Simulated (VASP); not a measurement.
# AlGaN2 (Pmm2) in VASP: a series of runs

AlGaN2 is run at these levels: r2SCAN; tasks: single point.

All numbers are computed with VASP 6.6.1; they aren't measurements. Logs are shortened: lines on timing, memory, paths and dates and some standing lists are left out, and cuts for length are marked.

**1. The cell of the first run**

Symmetry: Pmm2, No. 25, orthorhombic system. The conventional cell has a = 3.013 Å, b = 3.126 Å, c = 4.522 Å, α = 90.00°, β = 90.00°, γ = 90.00°. Al (site symmetry mm2) has 4 N at 1.87 to 1.89 Å within 2.5 Å. Ga (site symmetry mm2) has 4 N at 1.93 to 1.94 Å within 2.6 Å. Within 2.5 Å of N (site symmetry mm2) lie 2 Al at 1.89 Å and 2 Ga at 1.93 Å. N (site symmetry mm2) has 2 Al at 1.87 Å and 2 Ga at 1.94 Å within 2.5 Å.

**2. Single point, r2SCAN (uniaxial strain along a: -4.0 %, then relaxed in part)**

File POSCAR:

```
AlGaN2
1.0
    3.0129853682      0.0000000000      0.0000000000
    0.0000000000      3.1262686225      0.0000000000
    0.0000000000      0.0000000000      4.5223077171
Al Ga N
1 1 2
Direct
    0.5000000000      0.5000000000      0.5023640375
    0.0000000000      0.0000000000      0.0029460647
    0.5000000000      0.0000000000      0.7369978755
    0.0000000000      0.5000000000      0.2576920223
```

File INCAR.step1:

```
SYSTEM = AlGaN2
  PREC = Accurate
  ENCUT = 520
  ISMEAR = 0
  SIGMA = 0.02
  LREAL = .FALSE.
  LASPH = .TRUE.
  NELM = 60
  NBANDS = 21
  GGA = PE
  ALGO = Normal
  EDIFF = 1E-4
  LWAVE = .TRUE.
  LCHARG = .FALSE.
```

File INCAR.step2:

```
SYSTEM = AlGaN2
  PREC = Accurate
  ENCUT = 520
  EDIFF = 1E-6
  ISMEAR = 0
  SIGMA = 0.02
  LREAL = .FALSE.
  LASPH = .TRUE.
  NELM = 60
  ALGO = Normal
  ISIF = 2
  LWAVE = .FALSE.
  LCHARG = .FALSE.
  METAGGA = R2SCAN
  LMIXTAU = .TRUE.
  NBANDS = 21
  ISTART = 1
```

File KPOINTS:

```
regular mesh
0
G
  8 8 6
  0 0 0
```

Potentials or basis: VASP PAW PBE potentials, release 64 (Al, Ga_d, N).

The run is started by

```sh
$ cat potpaw_PBE.64/Al/POTCAR potpaw_PBE.64/Ga_d/POTCAR potpaw_PBE.64/N/POTCAR > POTCAR
$ cp INCAR.step1 INCAR
$ mpirun -np 1 vasp_std > vasp.out
$ cp INCAR.step2 INCAR
$ mpirun -np 1 vasp_std > vasp.out
```

OUTCAR:

```text
SYSTEM = AlGaN2
   PREC = Accurate
   ENCUT = 520
   EDIFF = 1E-6
   ISMEAR = 0
   LREAL = .FALSE.
   LASPH = .TRUE.
   NELM = 60
   ISIF = 2
   METAGGA = R2SCAN
   ISTART = 1

 ion  position               nearest neighbor table
   1  0.500  0.500  0.502-   4 1.87   4 1.87   3 1.89   3 1.89   2 3.13   2 3.13   2 3.13   2 3.13
                             2 3.14   2 3.14   2 3.14   2 3.14
   2  0.000  0.000  0.003-   3 1.93   3 1.93   4 1.94   4 1.94   1 3.13   1 3.13   1 3.13   1 3.13
                             1 3.14   1 3.14   1 3.14   1 3.14
   3  0.500  0.000  0.737-   1 1.89   1 1.89   2 1.93   2 1.93
   4  0.000  0.500  0.258-   1 1.87   1 1.87   2 1.94   2 1.94

  LATTYP: Found a simple orthorhombic cell.
 ALAT       =     3.0129853682
 B/A-ratio  =     1.0375983420
 C/A-ratio  =     1.5009391565

  Lattice vectors:

 A1 = (   3.0129853682,   0.0000000000,   0.0000000000)
 A2 = (   0.0000000000,   3.1262686225,   0.0000000000)
 A3 = (   0.0000000000,   0.0000000000,   4.5223077171)

Analysis of symmetry for initial positions (statically):
=====================================================================
 Subroutine PRICEL returns:
 Original cell was already a primitive cell.

 Routine SETGRP: Setting up the symmetry group for a
 simple orthorhombic supercell.

 Subroutine GETGRP returns: Found  4 space group operations
 (whereof  4 operations were pure point group operations)
 out of a pool of  8 trial point group operations.

The static configuration has the point symmetry C_2v.

Analysis of symmetry for dynamics (positions and initial velocities):
=====================================================================
 Subroutine PRICEL returns:
 Original cell was already a primitive cell.

 Routine SETGRP: Setting up the symmetry group for a
 simple orthorhombic supercell.

 Subroutine GETGRP returns: Found  4 space group operations
 (whereof  4 operations were pure point group operations)
 out of a pool of  8 trial point group operations.

The dynamic configuration has the point symmetry C_2v.

 Subroutine INISYM returns: Found  4 space group operations
 (whereof  4 operations are pure point group operations),
 and found     1 'primitive' translations

----------------------------------------------------------------------------------------

                                     Primitive cell

  volume of cell :      42.5974

  direct lattice vectors                    reciprocal lattice vectors
     3.012985368  0.000000000  0.000000000     0.331896733  0.000000000  0.000000000
     0.000000000  3.126268623  0.000000000     0.000000000  0.319870146  0.000000000
     0.000000000  0.000000000  4.522307717     0.000000000  0.000000000  0.221126041

  length of vectors
     3.012985368  3.126268623  4.522307717     0.331896733  0.319870146  0.221126041

  position of ions in fractional coordinates (direct lattice)
     0.500000000  0.500000000  0.502364038
     0.000000000  0.000000000  0.002946065
     0.500000000  0.000000000  0.736997876
     0.000000000  0.500000000  0.257692022

  ion indices of the primitive-cell ions
   primitive index   ion index
                 1           1
                 2           2
                 3           3
                 4           4

----------------------------------------------------------------------------------------

 KPOINTS: regular mesh

Automatic generation of k-mesh.
 Grid dimensions read from file:
 generate k-points for:    8    8    6

 Generating k-lattice:

  Cartesian coordinates                     Fractional coordinates (reciprocal lattice)
     0.041487092  0.000000000  0.000000000     0.125000000  0.000000000  0.000000000
     0.000000000  0.039983768  0.000000000     0.000000000  0.125000000  0.000000000
     0.000000000  0.000000000  0.036854340     0.000000000  0.000000000  0.166666667

  Length of vectors
     0.041487092  0.039983768  0.036854340

  Shift w.r.t. Gamma in fractional coordinates (k-lattice)
     0.000000000  0.000000000  0.000000000

 Subroutine IBZKPT returns following result:
 ===========================================

 Found    100 irreducible k-points:

 Following reciprocal coordinates:
            Coordinates               Weight
  0.000000  0.000000  0.000000      1.000000
  0.125000  0.000000  0.000000      2.000000
  0.250000  0.000000  0.000000      2.000000
  0.375000  0.000000  0.000000      2.000000
  0.500000  0.000000  0.000000      1.000000
  0.000000  0.125000  0.000000      2.000000
[... 16 lines left out ...]
  0.250000  0.500000  0.000000      2.000000
  0.375000  0.500000  0.000000      2.000000
 [... further k-points ...]
   k-points           NKPTS =    100   k-points in BZ     NKDIM =    100   number of bands    NBANDS=     21
   number of dos      NEDOS =    301   number of ions     NIONS =      4
   total plane-waves  NPLWV =  20736
   dimension x,y,z NGX =    24 NGY =   24 NGZ =   36
   dimension x,y,z NGXF=    48 NGYF=   48 NGZF=   72
   ions per type =               1   1   2
   NGX,Y,Z   is equivalent  to a cutoff of  13.24, 12.76, 13.23 a.u.
   NGXF,Y,Z  is equivalent  to a cutoff of  26.48, 25.53, 26.47 a.u.
 SYSTEM =  AlGaN2
   PREC   = accura    normal or accurate (medium, high low for compatibility)
   ISTART =      1    job   : 0-new  1-cont  2-samecut
   ICHARG =      0    charge: 1-file 2-atom 10-const
   ISPIN  =      1    spin polarized calculation?
   LNONCOLLINEAR =      F non collinear calculations
   LSORBIT =      F    spin-orbit coupling
   LASPH  =      T    aspherical Exc in radial PAW
   ENCUT  =  520.0 eV  38.22 Ry    6.18 a.u.   5.60  5.81  8.41*2*pi/ulx,y,z
   NELM   =     60;   NELMIN=  2; NELMDL=  0     # of ELM steps
   EDIFF  = 0.1E-05   stopping-criterion for ELM
   LREAL  =      F    real-space projection
   EDIFFG = 0.1E-04   stopping-criterion for IOM
   NSW    =      0    number of steps for IOM
   IBRION =     -1    ionic relax: 0-MD 1-quasi-New 2-CG
   NFREE  =      0    steps in history (QN), initial steepest desc. (CG)
   ISIF   =      2    stress and relaxation
   ISYM   =      2    0-nonsym 1-usesym 2-fastsym
   POTIM  = 0.5000    time-step for ionic-motion
   TEBEG  =    0.0;   TEEND  =   0.0 temperature during run
   PSTRESS=    0.0 pullay stress
   NELECT =      26.0000    total number of electrons
   NUPDOWN=      -1.0000    fix difference up-down
   EMIN   =  10.00;   EMAX   =-10.00  energy-range for DOS
   EFERMI =   0.00;   METHOD = LEGACY
   ISMEAR =     0;   SIGMA  =   0.02  broadening in eV -4-tet -1-fermi 0-gaus
   EFERMI_NEDOS =   21; number of points for ismear=-14 and -15
   IALGO  =     38    algorithm
   IMIX   =      4    mixing-type and parameters
     AMIX     =   0.40;   BMIX     =  1.00
     AMIX_MAG =   1.60;   BMIX_MAG =  1.00
  volume/ion in A,a.u.               =      10.65        71.87
  Fermi-wavevector in a.u.,A,eV,Ry     =   1.388688  2.624241 26.238229  1.928455
  Thomas-Fermi vector in A             =   2.512791
   LORBIT       =      0    0 simple, 1 ext, 2 COOP (PROOUT), +10 PAW based schemes
   METAGGA = R2SCAN    functional components
   LHFCALC =     F    Hartree Fock is set to
   AEXX    =    0.0000 exact exchange contribution
   IVDW    =     0    specifies the selected vdW correction
   LEPSILON=     F    determine dielectric tensor
   LRPA    =     F    only Hartree local field effects (RPA)
 non-spin polarized calculation
 Gauss-broadening in eV      SIGMA  =   0.02
  energy-cutoff  :      520.00
  volume of cell :       42.60
 maximum number of plane-waves:      1162
 NGX is ok and might be reduce to    24
   NGX = 11   NGY = 11   NGZ = 17

 number of electron      25.9999995 magnetization

 Free energy of the ion-electron system (eV)
  ---------------------------------------------------
  ext. energy  EPLUGINS =         0.00000000
  ---------------------------------------------------
  free energy    TOTEN  =       -40.99589172 eV

  energy without entropy =      -40.99589172  energy(sigma->0) =      -40.99589172

 E-fermi :   5.9822     XC(G=0): -12.1971

 val. band max:        5.8758828445   @ k =   0.0000   0.0000   0.0000
 cond. band min:       9.1443541698   @ k =   0.0000   0.0000   0.0000
 fundamental gap:      3.2684713252
 Fermi energy:         5.9822494810

 k-point     1 :       0.0000    0.0000    0.0000
  band No.  band energies     occupation
      1     -10.8296      2.00000
      2      -9.1767      2.00000
      3      -7.6804      2.00000
      4      -7.6782      2.00000
      5      -7.6142      2.00000
      6      -7.4525      2.00000
[... 13 lines left out ...]
     20      19.1537      0.00000
     21      22.0114      0.00000

 k-point     2 :       0.1250    0.0000    0.0000
  band No.  band energies     occupation
      1     -10.6804      2.00000
      2      -9.1719      2.00000
      3      -7.6942      2.00000
      4      -7.6766      2.00000
      5      -7.5860      2.00000
      6      -7.4675      2.00000
[... 13 lines left out ...]
     20      18.9752      0.00000
     21      21.4967      0.00000

 k-point     3 :       0.2500    0.0000    0.0000
  band No.  band energies     occupation
      1     -10.2810      2.00000
      2      -9.1748      2.00000
      3      -7.6871      2.00000
      4      -7.6674      2.00000
      5      -7.5036      2.00000
      6      -7.4990      2.00000
[... 13 lines left out ...]
     20      18.4630      0.00000
     21      20.3226      0.00000

 k-point     4 :       0.3750    0.0000    0.0000
  band No.  band energies     occupation
      1      -9.7922      2.00000
      2      -9.2206      2.00000
      3      -7.6580      2.00000
      4      -7.6328      2.00000
      5      -7.5393      2.00000
      6      -7.3029      2.00000
[... 13 lines left out ...]
     20      18.4560      0.00000
     21      19.2293      0.00000

 k-point     5 :       0.5000    0.0000    0.0000
  band No.  band energies     occupation
      1      -9.5035      2.00000
      2      -9.3090      2.00000
      3      -7.6540      2.00000
      4      -7.6029      2.00000
      5      -7.5541      2.00000
      6      -7.0323      2.00000
[... 13 lines left out ...]
     20      18.5789      0.00000
     21      18.6568      0.00000

 k-point     6 :       0.0000    0.1250    0.0000
  band No.  band energies     occupation
      1     -10.6941      2.00000
      2      -9.1788      2.00000
      3      -7.7000      2.00000
      4      -7.6755      2.00000
      5      -7.5842      2.00000
      6      -7.4636      2.00000
[... 13 lines left out ...]
     20      18.9456      0.00000
     21      21.5749      0.00000

 k-point     7 :       0.1250    0.1250    0.0000
  band No.  band energies     occupation
      1     -10.5497      2.00000
      2      -9.1702      2.00000
      3      -7.7016      2.00000
      4      -7.6746      2.00000
      5      -7.5608      2.00000
      6      -7.4780      2.00000
[... 13 lines left out ...]
     20      18.7930      0.00000
     21      20.2747      0.00000
[... 291 lines left out ...]
      1      -9.1963      2.00000
      2      -9.0841      2.00000
      3      -7.6814      2.00000
      4      -7.5379      2.00000
      5      -7.4945      2.00000
      6      -6.5560      2.00000
[... 13 lines left out ...]
     20      20.9457      0.00000
     21      21.0579      0.00000

 k-point    21 :       0.0000    0.5000    0.0000
  band No.  band energies     occupation
      1      -9.5360      2.00000
      2      -9.4320      2.00000
      3      -7.6593      2.00000
      4      -7.6392      2.00000
      5      -7.5280      2.00000
      6      -7.0827      2.00000
[... 13 lines left out ...]
     20      19.1440      0.00000
     21      19.3002      0.00000

 k-point    22 :       0.1250    0.5000    0.0000
  band No.  band energies     occupation
      1      -9.4689      2.00000
      2      -9.3732      2.00000
      3      -7.6731      2.00000
      4      -7.5947      2.00000
      5      -7.5568      2.00000
      6      -7.0141      2.00000
[... 13 lines left out ...]
     20      19.7077      0.00000
     21      19.8039      0.00000

 k-point    23 :       0.2500    0.5000    0.0000
  band No.  band energies     occupation
      1      -9.3032      2.00000
      2      -9.2530      2.00000
      3      -7.6267      2.00000
      4      -7.6199      2.00000
      5      -7.5407      2.00000
      6      -6.8113      2.00000
[... 13 lines left out ...]
     20      20.4600      0.00000
     21      20.4751      0.00000

 k-point    24 :       0.3750    0.5000    0.0000
  band No.  band energies     occupation
      1      -9.1674      2.00000
      2      -9.1328      2.00000
      3      -7.6779      2.00000
      4      -7.5384      2.00000
      5      -7.5007      2.00000
      6      -6.5194      2.00000
[... 13 lines left out ...]
     20      20.9412      0.00000
     21      21.2059      0.00000

 [... further k-points ...]

------------------------ aborting loop because EDIFF is reached ----------------------------------------

  FORCE on cell =-STRESS in cart. coord.  units (eV):
  Direction    XX          YY          ZZ          XY          YZ          ZX
  --------------------------------------------------------------------------------------
  -------------------------------------------------------------------------------------
  Total        3.8656296      0.0793817      0.1286399      0.0000000      0.0000000      0.0000000
  in kB      145.3943046      2.9857082      4.8384133      0.0000000      0.0000000      0.0000000
  external PRESSURE =      51.0728087 kB  Pullay stress =       0.0000000 kB

 VOLUME and BASIS-vectors are now :
 -----------------------------------------------------------------------------
  energy-cutoff  :      520.00
  volume of cell :       42.60
      direct lattice vectors                 reciprocal lattice vectors
     3.012985368  0.000000000  0.000000000     0.331896733  0.000000000  0.000000000
     0.000000000  3.126268623  0.000000000     0.000000000  0.319870146  0.000000000
     0.000000000  0.000000000  4.522307717     0.000000000  0.000000000  0.221126041

 POSITION                                       TOTAL-FORCE (eV/Angst)
 -----------------------------------------------------------------------------------
      1.50649      1.56313      2.27184         0.000000      0.000000      0.001324
      0.00000      0.00000      0.01332         0.000000      0.000000      0.014375
      1.50649      0.00000      3.33293         0.000000      0.000000     -0.104434
      0.00000      1.56313      1.16536         0.000000      0.000000      0.088735
 -----------------------------------------------------------------------------------
    total drift:                                0.000000      0.000000      0.007832

  FREE ENERGIE OF THE ION-ELECTRON SYSTEM (eV)
  ---------------------------------------------------
  free  energy   TOTEN  =       -40.9958917208 eV

  energy  without entropy=      -40.9958917208  energy(sigma->0) =      -40.99589172
```

Wall time 5.2 min (1 thread of Intel Xeon 8259CL, shared host); peak memory 0.23 GiB.

What came out:

```
Free energy            : -40.9959 eV
Pressure               : 5.1 GPa
Largest force          : 0.104 eV/Å
Band gap on the k mesh : 3.27 eV
```

Forces on the atoms (eV/Å):
```
Al   0.000  0.000  0.001
Ga   0.000  0.000  0.014
N    0.000  0.000 -0.104
N    0.000  0.000  0.089
```

Stress tensor (GPa, compression positive):
```
14.54  0.00  0.00
 0.00  0.30  0.00
 0.00  0.00  0.48
```

Caveat: the cell differs from its parent crystal (uniaxial strain along a: -4.0 %, then relaxed in part); the stress differs along the axes, from 0 to 15 GPa; the PAW data sets were made with another functional, which shifts forces and pressure a little.

**3. Single point, r2SCAN (uniaxial strain along a: -4.0 %)**

File POSCAR:

```
AlGaN2
1.0
    3.0129853682      0.0000000000      0.0000000000
    0.0000000000      3.1699116895      0.0000000000
    0.0000000000      0.0000000000      4.4665803071
Al Ga N
1 1 2
Direct
    0.5000000000      0.5000000000      0.5011580871
    0.0000000000      0.0000000000      0.0014352643
    0.5000000000      0.0000000000      0.7380903531
    0.0000000000      0.5000000000      0.2593162955
```

File INCAR.step1:

```
SYSTEM = AlGaN2
PREC = Accurate
ENCUT = 520
ISMEAR = 0
SIGMA = 0.02
LREAL = .FALSE.
LASPH = .TRUE.
NELM = 60
NBANDS = 21
GGA = PE
ALGO = Normal
EDIFF = 1E-4
LWAVE = .TRUE.
LCHARG = .FALSE.
```

File INCAR.step2:

```
SYSTEM = AlGaN2
PREC = Accurate
ENCUT = 520
EDIFF = 1E-6
ISMEAR = 0
SIGMA = 0.02
LREAL = .FALSE.
LASPH = .TRUE.
NELM = 60
ALGO = Normal
ISIF = 2
LWAVE = .FALSE.
LCHARG = .TRUE.
METAGGA = R2SCAN
LMIXTAU = .TRUE.
LELF = .TRUE.
LVHAR = .TRUE.
NBANDS = 21
ISTART = 1
```

File KPOINTS:

```
Automatic mesh
0
G
  8 8 6
  0 0 0
```

Potentials or basis: VASP PAW PBE potentials, release 64 (Al, Ga_d, N).

The run is started by

```sh
$ cat potpaw_PBE.64/Al/POTCAR potpaw_PBE.64/Ga_d/POTCAR potpaw_PBE.64/N/POTCAR > POTCAR
$ cp INCAR.step1 INCAR
$ mpirun -np 1 vasp_std > vasp.out
$ cp INCAR.step2 INCAR
$ mpirun -np 1 vasp_std > vasp.out
```

Run time: 5.5 min. Hardware: 1 thread of Intel Xeon 8259CL, shared host; peak memory 0.23 GiB.

It converged, with:

```yaml
Free_energy: -40.9783 eV
Pressure: 5.2 GPa
Largest_force: 0.428 eV/Å
Band_gap_on_the_k_mesh: 3.26 eV
```

Forces in eV/Å, atoms in the order of the input:
```
Al   0.000  0.000  0.306
Ga   0.000  0.000  0.368
N    0.000  0.000 -0.428
N    0.000  0.000 -0.245
```

Stress tensor (GPa, compression positive):
```
17.78  0.00  0.00
 0.00 -4.80  0.00
 0.00  0.00  2.57
```

Levels at points of the mesh, in eV from the valence-band top:
```
           k point  band 11  band 12  band 13  band 14  band 15  band 16
(0.00, 0.00, 0.00)    -0.52    -0.33     0.00     3.26     3.92     8.69
(0.50, 0.00, 0.00)    -3.20    -1.31    -0.96     7.62     7.68     8.53
(0.00, 0.50, 0.00)    -3.36    -1.00    -0.56     7.78     7.86     9.21
(0.50, 0.50, 0.00)    -2.65    -2.65    -2.64     3.54     3.63     6.78
(0.00, 0.00, 0.50)    -1.51    -1.41    -0.83     5.59     5.77     8.77
(0.50, 0.00, 0.50)    -1.28    -1.02    -0.85     5.56     7.07     9.88
(0.00, 0.50, 0.50)    -0.99    -0.91    -0.46     5.92     7.36     9.93
(0.50, 0.50, 0.50)    -3.60    -3.53    -3.50     6.39     6.52     9.58
```

Caveat: the cell differs from its parent crystal (uniaxial strain along a: -4.0 %); the stress differs along the axes, from -5 to 18 GPa; the PAW data sets were made with another functional, which shifts forces and pressure a little.

[end of part 1 of 2]
